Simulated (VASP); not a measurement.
# Si5Ru (P6/mmm) in VASP: a series of runs

The runs below take Si5Ru through single point, relaxation of cell and atoms, with PBE.

Program: VASP 6.6.1. These are calculated values, not measurements. Logs are shortened: lines on timing, memory, paths and dates and some standing lists are left out, and cuts for length are marked.

## (1) The cell of the first run

Symmetry: P6/mmm, No. 191, hexagonal system. The conventional cell has a = 4.711 Å, b = 4.711 Å, c = 4.730 Å, α = 90.00°, β = 90.00°, γ = 120.00°. Si (site symmetry -6m2) has 9 Si at 2.72 to 2.73 Å and 3 Ru at 2.72 Å within 3.6 Å. Si (site symmetry mmm) has 8 Si at 2.36 to 2.73 Å within 3.1 Å. Within 3.6 Å of Ru (site symmetry 6/mmm) lie 18 Si at 2.72 to 3.34 Å.

## (2) Single point, PBE

File INCAR:

```
PREC = Accurate ; ENCUT = 520
EDIFF = 1E-6 ; ISMEAR = 0
SIGMA = 0.1 ; LREAL = F
LASPH = T ; NELM = 60
ALGO = Normal ; ISIF = 2
LWAVE = F ; LCHARG = F
GGA = PE ; NBANDS = 26
```

File KPOINTS:

```
regular mesh
0
Gamma
  12 12 10
```

File POSCAR:

```
Si5Ru
1.0
    4.7112418701      0.0000000027      0.0000000000
   -2.3556209374      4.0800551415      0.0000000000
    0.0000000000      0.0000000000      4.7296821782
Si Ru
5 1
Direct
    0.3333333333      0.6666666667      0.0000000000
    0.6666666667      0.3333333333      0.0000000000
    0.5000000000      0.0000000000      0.5000000000
    0.5000000000      0.5000000000      0.5000000000
    0.0000000000      0.5000000000      0.5000000000
    0.0000000000      0.0000000000      0.0000000000
```

Potentials or basis: VASP PAW PBE potentials, release 64 (Si, Ru_pv).

Command:

```sh
$ cat potpaw_PBE.64/Si/POTCAR potpaw_PBE.64/Ru_pv/POTCAR > POTCAR
$ mpirun -np 1 vasp_std > vasp.out
```

OUTCAR:

```text
PREC = Accurate
   ENCUT = 520
   EDIFF = 1E-6
   ISMEAR = 0
   LREAL = F
   LASPH = T
   NELM = 60
   ISIF = 2
   GGA = PE

 ion  position               nearest neighbor table
   1  0.333  0.667  0.000-   2 2.72   2 2.72   6 2.72   6 2.72   6 2.72   2 2.72   3 2.73   3 2.73
                             5 2.73   5 2.73   4 2.73   4 2.73
   2  0.667  0.333  0.000-   1 2.72   1 2.72   6 2.72   6 2.72   6 2.72   1 2.72   3 2.73   3 2.73
                             5 2.73   5 2.73   4 2.73   4 2.73
   3  0.500  0.000  0.500-   5 2.36   5 2.36   4 2.36   4 2.36   1 2.73   2 2.73   1 2.73   2 2.73

   4  0.500  0.500  0.500-   3 2.36   3 2.36   5 2.36   5 2.36   1 2.73   2 2.73   1 2.73   2 2.73

   5  0.000  0.500  0.500-   3 2.36   3 2.36   4 2.36   4 2.36   1 2.73   2 2.73   1 2.73   2 2.73

   6  0.000  0.000  0.000-   1 2.72   2 2.72   1 2.72   2 2.72   2 2.72   1 2.72

  LATTYP: Found a hexagonal cell.
 ALAT       =     4.7112418701
 C/A-ratio  =     1.0039141077

  Lattice vectors:

 A1 = (   4.7112418701,   0.0000000027,   0.0000000000)
 A2 = (  -2.3556209374,   4.0800551415,   0.0000000000)
 A3 = (   0.0000000000,   0.0000000000,   4.7296821782)

Analysis of symmetry for initial positions (statically):
=====================================================================
 Subroutine PRICEL returns:
 Original cell was already a primitive cell.

 Routine SETGRP: Setting up the symmetry group for a
 hexagonal supercell.

 Subroutine GETGRP returns: Found 24 space group operations
 (whereof 24 operations were pure point group operations)
 out of a pool of 24 trial point group operations.

The static configuration has the point symmetry D_6h.

Analysis of symmetry for dynamics (positions and initial velocities):
=====================================================================
 Subroutine PRICEL returns:
 Original cell was already a primitive cell.

 Routine SETGRP: Setting up the symmetry group for a
 hexagonal supercell.

 Subroutine GETGRP returns: Found 24 space group operations
 (whereof 24 operations were pure point group operations)
 out of a pool of 24 trial point group operations.

The dynamic configuration has the point symmetry D_6h.

 Subroutine INISYM returns: Found 24 space group operations
 (whereof 24 operations are pure point group operations),
 and found     1 'primitive' translations

----------------------------------------------------------------------------------------

                                     Primitive cell

  volume of cell :      90.9145

  direct lattice vectors                    reciprocal lattice vectors
     4.711241870  0.000000003  0.000000000     0.212258260  0.122547363  0.000000000
    -2.355620937  4.080055141  0.000000000    -0.000000000  0.245094727  0.000000000
     0.000000000  0.000000000  4.729682178     0.000000000  0.000000000  0.211430697

  length of vectors
     4.711241870  4.711241870  4.729682178     0.245094727  0.245094727  0.211430697

  position of ions in fractional coordinates (direct lattice)
     0.333333333  0.666666667  0.000000000
     0.666666667  0.333333333  0.000000000
     0.500000000  0.000000000  0.500000000
     0.500000000  0.500000000  0.500000000
     1.000000000  0.500000000  0.500000000
     0.000000000  0.000000000  0.000000000

  ion indices of the primitive-cell ions
   primitive index   ion index
                 1           1
                 2           2
                 3           3
                 4           4
                 5           5
                 6           6

----------------------------------------------------------------------------------------

 KPOINTS: regular mesh

Automatic generation of k-mesh.
 Grid dimensions read from file:
 generate k-points for:   12   12   10

 Generating k-lattice:

  Cartesian coordinates                     Fractional coordinates (reciprocal lattice)
     0.017688188  0.010212280  0.000000000     0.083333333 -0.000000000  0.000000000
    -0.000000000  0.020424561  0.000000000     0.000000000  0.083333333  0.000000000
     0.000000000  0.000000000  0.021143070     0.000000000  0.000000000  0.100000000

  Length of vectors
     0.020424561  0.020424561  0.021143070

  Shift w.r.t. Gamma in fractional coordinates (k-lattice)
     0.000000000  0.000000000  0.000000000

 Subroutine IBZKPT returns following result:
 ===========================================

 Found    114 irreducible k-points:

 Following reciprocal coordinates:
            Coordinates               Weight
  0.000000  0.000000  0.000000      1.000000
  0.083333  0.000000  0.000000      6.000000
  0.166667 -0.000000  0.000000      6.000000
  0.250000  0.000000  0.000000      6.000000
  0.333333  0.000000  0.000000      6.000000
  0.416667 -0.000000  0.000000      6.000000
[... 16 lines left out ...]
  0.250000  0.000000  0.100000     12.000000
  0.333333  0.000000  0.100000     12.000000
 [... further k-points ...]
   k-points           NKPTS =    114   k-points in BZ     NKDIM =    114   number of bands    NBANDS=     26
   number of dos      NEDOS =    301   number of ions     NIONS =      6
   total plane-waves  NPLWV =  46656
   dimension x,y,z NGX =    36 NGY =   36 NGZ =   36
   dimension x,y,z NGXF=    72 NGYF=   72 NGZF=   72
   ions per type =               5   1
   NGX,Y,Z   is equivalent  to a cutoff of  12.70, 12.70, 12.65 a.u.
   NGXF,Y,Z  is equivalent  to a cutoff of  25.41, 25.41, 25.31 a.u.
 SYSTEM =  unknown system
   PREC   = accura    normal or accurate (medium, high low for compatibility)
   ISTART =      0    job   : 0-new  1-cont  2-samecut
   ICHARG =      2    charge: 1-file 2-atom 10-const
   ISPIN  =      1    spin polarized calculation?
   LNONCOLLINEAR =      F non collinear calculations
   LSORBIT =      F    spin-orbit coupling
   LASPH  =      T    aspherical Exc in radial PAW
   ENCUT  =  520.0 eV  38.22 Ry    6.18 a.u.   8.76  8.76  8.79*2*pi/ulx,y,z
   NELM   =     60;   NELMIN=  2; NELMDL= -5     # of ELM steps
   EDIFF  = 0.1E-05   stopping-criterion for ELM
   LREAL  =      F    real-space projection
   EDIFFG = 0.1E-04   stopping-criterion for IOM
   NSW    =      0    number of steps for IOM
   IBRION =     -1    ionic relax: 0-MD 1-quasi-New 2-CG
   NFREE  =      0    steps in history (QN), initial steepest desc. (CG)
   ISIF   =      2    stress and relaxation
   ISYM   =      2    0-nonsym 1-usesym 2-fastsym
   POTIM  = 0.5000    time-step for ionic-motion
   TEBEG  =    0.0;   TEEND  =   0.0 temperature during run
   PSTRESS=    0.0 pullay stress
   NELECT =      34.0000    total number of electrons
   NUPDOWN=      -1.0000    fix difference up-down
   EMIN   =  10.00;   EMAX   =-10.00  energy-range for DOS
   EFERMI =   0.00;   METHOD = LEGACY
   ISMEAR =     0;   SIGMA  =   0.10  broadening in eV -4-tet -1-fermi 0-gaus
   EFERMI_NEDOS =   21; number of points for ismear=-14 and -15
   IALGO  =     38    algorithm
   IMIX   =      4    mixing-type and parameters
     AMIX     =   0.40;   BMIX     =  1.00
     AMIX_MAG =   1.60;   BMIX_MAG =  1.00
  volume/ion in A,a.u.               =      15.15       102.25
  Fermi-wavevector in a.u.,A,eV,Ry     =   1.179478  2.228891 18.928009  1.391169
  Thomas-Fermi vector in A             =   2.315789
   LORBIT       =      0    0 simple, 1 ext, 2 COOP (PROOUT), +10 PAW based schemes
   GGA     = PE    functional components
   LHFCALC =     F    Hartree Fock is set to
   AEXX    =    0.0000 exact exchange contribution
   IVDW    =     0    specifies the selected vdW correction
   LEPSILON=     F    determine dielectric tensor
   LRPA    =     F    only Hartree local field effects (RPA)
 non-spin polarized calculation
 Gauss-broadening in eV      SIGMA  =   0.10
  energy-cutoff  :      520.00
  volume of cell :       90.91
 maximum number of plane-waves:      2472
 NGX is ok and might be reduce to    36

 number of electron      33.9999996 magnetization

 Free energy of the ion-electron system (eV)
  ---------------------------------------------------
  ext. energy  EPLUGINS =         0.00000000
  ---------------------------------------------------
  free energy    TOTEN  =       -32.51437535 eV

  energy without entropy =      -32.49989243  energy(sigma->0) =      -32.50713389

 E-fermi :   9.6731     XC(G=0): -11.2957

 val. band max:        9.6562568206   @ k =   0.3333   0.1667   0.4000
 cond. band min:       9.6748232367   @ k =   0.4167   0.0833   0.1000
 fundamental gap:      0.0185664161
 Fermi energy:         9.6730584755

 k-point     1 :       0.0000    0.0000    0.0000
  band No.  band energies     occupation
      1     -32.7431      2.00000
      2     -32.7431      2.00000
      3     -32.5273      2.00000
      4      -4.3917      2.00000
      5       1.4994      2.00000
      6       1.7647      2.00000
[... 18 lines left out ...]
     25      12.0091      0.00000
     26      16.4231      0.00000

 k-point     2 :       0.0833    0.0000    0.0000
  band No.  band energies     occupation
      1     -32.7432      2.00000
      2     -32.7431      2.00000
      3     -32.5273      2.00000
      4      -4.3378      2.00000
      5       1.3660      2.00000
      6       1.5589      2.00000
[... 18 lines left out ...]
     25      12.7809      0.00000
     26      15.7337      0.00000

 k-point     3 :       0.1667   -0.0000    0.0000
  band No.  band energies     occupation
      1     -32.7435      2.00000
      2     -32.7432      2.00000
      3     -32.5273      2.00000
      4      -4.1777      2.00000
      5       0.6309      2.00000
      6       1.7353      2.00000
[... 572 lines left out ...]
 k-point    23 :       0.2500    0.0000    0.1000
  band No.  band energies     occupation
      1     -32.7439      2.00000
      2     -32.7433      2.00000
      3     -32.5273      2.00000
      4      -3.8602      2.00000
      5      -0.0842      2.00000
      6       1.3110      2.00000
[... 18 lines left out ...]
     25      14.0282      0.00000
     26      15.5085      0.00000

 k-point    24 :       0.3333    0.0000    0.1000
  band No.  band energies     occupation
      1     -32.7443      2.00000
      2     -32.7434      2.00000
      3     -32.5273      2.00000
      4      -3.5179      2.00000
      5      -0.8094      2.00000
      6       1.6571      2.00000
[... 18 lines left out ...]
     25      14.2929      0.00000
     26      15.0519      0.00000

 [... further k-points ...]

------------------------ aborting loop because EDIFF is reached ----------------------------------------

  FORCE on cell =-STRESS in cart. coord.  units (eV):
  Direction    XX          YY          ZZ          XY          YZ          ZX
  --------------------------------------------------------------------------------------
  -------------------------------------------------------------------------------------
  Total       -0.0577619     -0.0577619     -0.0264771      0.0000000     -0.0000000      0.0000000
  in kB       -1.0179324     -1.0179324     -0.4666025      0.0000000     -0.0000000      0.0000000
  external PRESSURE =      -0.8341557 kB  Pullay stress =       0.0000000 kB

 VOLUME and BASIS-vectors are now :
 -----------------------------------------------------------------------------
  energy-cutoff  :      520.00
  volume of cell :       90.91
      direct lattice vectors                 reciprocal lattice vectors
     4.711241870  0.000000003  0.000000000     0.212258260  0.122547363  0.000000000
    -2.355620937  4.080055141  0.000000000    -0.000000000  0.245094727  0.000000000
     0.000000000  0.000000000  4.729682178     0.000000000  0.000000000  0.211430697

 POSITION                                       TOTAL-FORCE (eV/Angst)
 -----------------------------------------------------------------------------------
     -0.00000      2.72004      0.00000         0.000000      0.000000      0.000000
      2.35562      1.36002      0.00000        -0.000000      0.000000     -0.000000
      2.35562      0.00000      2.36484        -0.000000     -0.000000      0.000000
      1.17781      2.04003      2.36484        -0.000000     -0.000000      0.000000
     -1.17781      2.04003      2.36484        -0.000000     -0.000000      0.000000
      0.00000      0.00000      0.00000        -0.000000     -0.000000      0.000000
 -----------------------------------------------------------------------------------
    total drift:                                0.000000     -0.000000     -0.000000

  FREE ENERGIE OF THE ION-ELECTRON SYSTEM (eV)
  ---------------------------------------------------
  free  energy   TOTEN  =       -32.5143753532 eV

  energy  without entropy=      -32.4998924319  energy(sigma->0) =      -32.50713389
```

It took 2 min on 1 thread of AMD EPYC 9R45 (Zen 5), shared host; peak memory 0.33 GiB.

What came out:

```
Free energy            : -32.5144 eV
Pressure               : -0.1 GPa
Band gap on the k mesh : zero (bands 17 and 18 overlap by 2.16 eV)
```

Levels at points of the mesh, in eV from the Fermi level:
```tsv
k point	band 14	band 15	band 16	band 17	band 18	band 19	band 20	band 21
(0.00, 0.00, 0.00)	-1.68	-1.68	-1.45	-1.34	-0.82	0.69	0.69	1.71
(0.50, 0.00, 0.00)	-2.33	-1.39	-0.29	0.16	0.53	1.65	1.68	1.93
(0.00, 0.00, 0.50)	-1.96	-0.41	-0.41	0.05	0.05	0.22	0.90	0.90
(0.50, 0.00, 0.50)	-1.31	-0.67	-0.14	1.21	1.37	1.47	2.24	2.26
```

## (3) Single point, PBE, collinear spin, ferromagnetic start

This run uses another cell than the first one, of 14.68 Å³/atom.

File INCAR:

```
SYSTEM = Si5Ru
PREC     = Accurate       ! precision mode
ENCUT    = 520            ! plane-wave cutoff, eV
EDIFF    = 1E-7           ! SCF threshold, eV
ISMEAR   = 0              ! smearing method
SIGMA    = 0.1            ! smearing width, eV
LREAL    = .False.        ! projectors in reciprocal space
LASPH    = .True.         ! aspherical terms in the spheres
NELM     = 150            ! most SCF steps
ALGO     = Normal         ! electronic algorithm
ISIF     = 2              ! what is computed and relaxed
LWAVE    = .False.        ! write WAVECAR
LCHARG   = .False.        ! write CHGCAR
ISPIN    = 2              ! spin polarisation
MAGMOM   = 0 0 0 0 0 1    ! initial moments
LORBIT   = 11             ! projections on sites
LMAXMIX  = 4              ! l up to which the mixer works
GGA      = PE             ! functional
NBANDS   = 30             ! bands
```

File KPOINTS:

```
Automatic mesh
0
Gamma
  6 6 4
  0 0 0
```

File POSCAR:

```
Si5Ru
1.0
    5.0029362700      0.0000000000      0.0000000000
   -2.5014681400      4.3326699100      0.0000000000
    0.0000000000      0.0000000000      4.0647694200
Si Ru
5 1
Direct
    0.3333333300      0.6666666700      0.0000000000
    0.6666666700      0.3333333300      0.0000000000
    0.5000000000      0.0000000000      0.5000000000
    0.5000000000      0.5000000000      0.5000000000
    0.0000000000      0.5000000000      0.5000000000
    0.0000000000      0.0000000000      0.0000000000
```

Potentials or basis: VASP PAW PBE potentials, release 64 (Si, Ru_pv).

Command:

```sh
$ cat potpaw_PBE.64/Si/POTCAR potpaw_PBE.64/Ru_pv/POTCAR > POTCAR
$ mpirun -np 1 vasp_std > vasp.out
```

Run time: 63 s. Hardware: 1 thread of AMD EPYC 9R45 (Zen 5), shared host; peak memory 0.25 GiB.

Results (log left out):

- Free energy: -31.7016 eV
- Pressure: 1.7 GPa
- Band gap on the k mesh: zero (filled and empty bands overlap)
- Net moment: 0.00 μB per cell
- Valence electrons inside the program's atomic spheres: Si 1.58, 1.60 (each value once); Ru 12.37

Stress tensor (GPa, compression positive):
```
-2.52  0.00  0.00
 0.00 -2.52  0.00
 0.00  0.00 10.16
```

Levels at points of the mesh, in eV from the Fermi level:
Spin up:
| k point | band 13 | band 14 | band 15 | band 16 | band 17 | band 18 | band 19 | band 20 | band 21 | band 22 |
| --- | --- | --- | --- | --- | --- | --- | --- | --- | --- | --- |
| (0.00, 0.00, 0.00) | -1.67 | -1.62 | -1.62 | -1.07 | -1.07 | 0.02 | 0.06 | 0.06 | 0.80 | 2.38 |
| (0.50, 0.00, 0.00) | -2.26 | -2.03 | -1.60 | -0.53 | -0.39 | -0.33 | 0.96 | 1.01 | 1.07 | 1.69 |
| (0.00, 0.00, 0.50) | -4.47 | -1.32 | -1.32 | -0.83 | 0.10 | 0.10 | 0.53 | 0.53 | 0.56 | 2.97 |
| (0.50, 0.00, 0.50) | -1.66 | -0.94 | -0.78 | -0.52 | 0.09 | 0.55 | 1.12 | 1.73 | 2.74 | 3.01 |
Spin down:
| k point | band 13 | band 14 | band 15 | band 16 | band 17 | band 18 | band 19 | band 20 | band 21 | band 22 |
| --- | --- | --- | --- | --- | --- | --- | --- | --- | --- | --- |
| (0.00, 0.00, 0.00) | -1.67 | -1.62 | -1.62 | -1.07 | -1.07 | 0.02 | 0.06 | 0.06 | 0.80 | 2.38 |
| (0.50, 0.00, 0.00) | -2.26 | -2.03 | -1.60 | -0.53 | -0.39 | -0.33 | 0.96 | 1.01 | 1.07 | 1.69 |
| (0.00, 0.00, 0.50) | -4.47 | -1.32 | -1.32 | -0.83 | 0.10 | 0.10 | 0.53 | 0.53 | 0.56 | 2.97 |
| (0.50, 0.00, 0.50) | -1.66 | -0.94 | -0.78 | -0.52 | 0.09 | 0.55 | 1.12 | 1.73 | 2.74 | 3.01 |

Caveat: the k points lie up to 0.39 Å⁻¹ apart, too coarse for converged energies and pressures of a metal.

(Continued in part 2 of 2.)

The gap in the log of VASP goes by the Fermi energy; the results here count the filled bands.